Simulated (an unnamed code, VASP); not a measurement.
# SnSeS: VASP beside the unnamed code

```xyz
3
Lattice="3.7602 0.0000 0.0000 -1.8801 3.2564 0.0000 0.0000 0.0000 6.3640" Properties=species:S:1:pos:R:3 pbc="T T T"
Sn    0.0000    2.1710    0.0487
Se    0.0000    0.0000    4.8221
S     1.8801    1.0855    1.4933
```

Alike in both runs: task single point; functional LDA; k mesh 5 × 5 × 3; no spin polarisation.

|  | VASP | unnamed code |
| --- | --- | --- |
| version | VASP 6.6.1 | unnamed code |
| potentials or method | VASP PAW LDA potentials, release 64 (Sn_d, Se, S), cutoff 500 eV | plane waves, PAW |
| occupations | gaussian, width 0.01 eV | fixed |
| valence electrons in the cell | 26 | 36 |

The unnamed code gave:

* pressure (GPa): -2.2
* traceless stress, the component that is largest in VASP (GPa): 0.26
* rms of the force components (eV/Å): 0.049

Q: Which values does VASP return?

A: Pressure (GPa): -2.1; traceless stress, the component that is largest in VASP (GPa): 0.26; rms of the force components (eV/Å): 0.040.

LDA's correlation is that of Perdew and Zunger in VASP and of Perdew and Wang (1992) in the unnamed code. Atom by atom the forces differ by 0.012 eV/Å (rms over components). VASP's potentials hold 26 valence electrons a cell and the unnamed code's 36, so a difference there can come from the potentials and not from the codes.
